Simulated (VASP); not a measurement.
Input of a VASP 6.6.1 run:

The input POSCAR:

```
Si
1.0
    3.8676348418     -0.0000000290      0.0000000000
   -1.9338173958      3.3494700401      0.0000000000
    0.0000000000      0.0000000000      9.4737317971
Si
6
Direct
    0.0000000000      0.0000000000     -0.0000001833
    0.6666666667      0.3333333333      0.0833335167
    0.6666666667      0.3333333333      0.3333331500
    0.3333333333      0.6666666667      0.4166668500
    0.3333333333      0.6666666667      0.6666664833
    0.0000000000      0.0000000000      0.7500001833
```

File INCAR.step1:

```
  ALGO = Normal
  EDIFF = 1E-5
  ENCUT = 550
  GGA = PE
  GGA_COMPAT = F
  ISMEAR = 0
  LASPH = T
  LCHARG = F
  LREAL = F
  LWAVE = T
  NBANDS = 21
  NELM = 120
  PREC = Accurate
  SIGMA = 0.02
```

The input INCAR.step2:

```
  ALGO = Normal
  EDIFF = 1E-6
  ENCUT = 550
  GGA_COMPAT = F
  ISIF = 2
  ISMEAR = 0
  ISTART = 1
  LASPH = T
  LCHARG = F
  LMIXTAU = T
  LREAL = F
  LWAVE = F
  METAGGA = R2SCAN
  NBANDS = 21
  NELM = 120
  PREC = Accurate
  SIGMA = 0.02
```

The input KPOINTS:

```
k-points
0
Gamma
  9 9 4
```

Potentials or basis: VASP PAW PBE potentials, release 64 (Si).

Run with:

```console
$ cat potpaw_PBE.64/Si/POTCAR > POTCAR
$ cp INCAR.step1 INCAR
$ mpirun -np 1 vasp_std > vasp.out
$ cp INCAR.step2 INCAR
$ mpirun -np 1 vasp_std > vasp.out
```

Task: What does it give for the pressure?

Result: -1.5 GPa.

Task: Predict the band gap on the k mesh.

Result: 0.91 eV.

Caveat: the PAW data sets were made with another functional, which shifts forces and pressure a little. A k mesh can miss the band edges.

Timing: the r2SCAN single point behind this (6 atoms in its input) took 9.4 min (wall time) on one MPI rank of Intel Xeon 8481C. The host was shared, so the time is rough.
